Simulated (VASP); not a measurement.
The system is Na3SBr.

```
Br S Na
1.0
     5.21636    0.00000    0.00000
     0.00000    5.21636    0.00000
     0.00000    0.00000    5.21636
Br S Na
1 1 3
Direct
  0.00000 0.00000 0.00000
  0.50000 0.50000 0.50000
  0.50000 0.50000 0.00000
  0.50000 0.00000 0.50000
  0.00000 0.50000 0.50000
```

Base run:

* Program: VASP 6.6.1
* Functional: PBE
* Potentials or basis: VASP PAW PBE potentials, release 64 (Br, S, Na_pv)
* Cutoff: 520 eV
* k mesh: 6 × 6 × 6
* Occupations: gaussian, width 0.01 eV
* Spin: no spin polarisation

Its results: band gap on the k mesh 2.56 eV; pressure 0.5 GPa.

**Question.** The run is repeated on the same cell with these changes: functional from PBE to r2SCAN. What comes out?

**Answer.** Band gap on the k mesh 3.09 eV; pressure 0.0 GPa.

Caveats: the PAW data sets were made with another functional, which shifts forces and pressure a little (at least some runs).

A k mesh can miss the band edges.

Wall-clock times with 5 atoms in the input: PBE single point, 74 s on one MPI rank of AMD EPYC (Zen 3); r2SCAN single point, 93 s on one MPI rank of Intel Xeon 8481C. Launch command: `mpirun -np 1 vasp_std > vasp.out`. This isn't a like-for-like benchmark. The hosts were shared, so the times are rough.
